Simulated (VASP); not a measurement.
Write the native input for VASP 6.6.1 that does the following.

| Quantity | Value |
| --- | --- |
| Task | single point |
| Functional | PBE |
| Potentials or basis | VASP PAW PBE potentials, release 64 (Cu, Ni) |
| Cutoff | 520 eV |
| k mesh | 18 × 18 × 2 |
| Occupations | gaussian, width 0.1 eV |
| Spin | collinear spin, ferromagnetic start |
| Starting moments | [0.0, 0.0, 0.54, 0.54, 0.74, 0.74, 0.74, 0.74, 0.54, 0.54] μB |
| Dipole correction | no |
| Further INCAR settings | ALGO = Normal; EDIFF = 1e-06; NBANDS = 66 |

The structure of CuNi4 lies in POSCAR:

```
CuNi4
1.0
    2.4922848287      0.0000000000      0.0000000000
   -1.2461424144      2.1583819751      0.0000000000
    0.0000000000      0.0000000000     20.6281820000
Cu Ni
2 8
Direct
    0.6666666667      0.3333333333      0.7500000000
    0.3333333333      0.6666666667      0.2500000000
    0.6666666667      0.3333333333      0.1480090000
    0.6666666667      0.3333333333      0.3519910000
    0.6666666667      0.3333333333      0.5494010000
    0.6666666667      0.3333333333      0.9505990000
    0.3333333333      0.6666666667      0.0494010000
    0.3333333333      0.6666666667      0.4505990000
    0.3333333333      0.6666666667      0.6480090000
    0.3333333333      0.6666666667      0.8519910000
```

One way to write it, as run:

INCAR

```
SYSTEM = CuNi4
PREC = Accurate
ENCUT = 520
EDIFF = 1E-6
ISMEAR = 0
SIGMA = 0.1
LREAL = .FALSE.
LASPH = .TRUE.
NELM = 150
ALGO = Normal
ISIF = 2
LWAVE = .FALSE.
LCHARG = .FALSE.
ISPIN = 2
MAGMOM = 0 0 0.54 0.54 0.74 0.74 0.74 0.74 0.54 0.54
LORBIT = 11
LMAXMIX = 4
GGA = PE
NBANDS = 66
KPAR = 4
```

KPOINTS

```
regular mesh
0
G
  18 18 2
  0 0 0
```

Potentials or basis: VASP PAW PBE potentials, release 64 (Cu, Ni).

Command:

```console
$ cat potpaw_PBE.64/Cu/POTCAR potpaw_PBE.64/Ni/POTCAR > POTCAR
$ mpirun -np 4 vasp_std > vasp.out
```

It gave:

The pressure is 0.1 GPa and the largest force is 0.007 eV/Å. The net moment is 4.26 μB per cell, the site moments are Cu -0.01; Ni +0.46, +0.64 (each value once) μB and the valence electrons inside the program's atomic spheres are Cu 10.05; Ni 9.29.

It took 4.4 min on 4 MPI ranks on Intel(R) Xeon(R) 6975P-C (Granite Rapids), on a shared host, peak memory 0.8 GiB a rank.
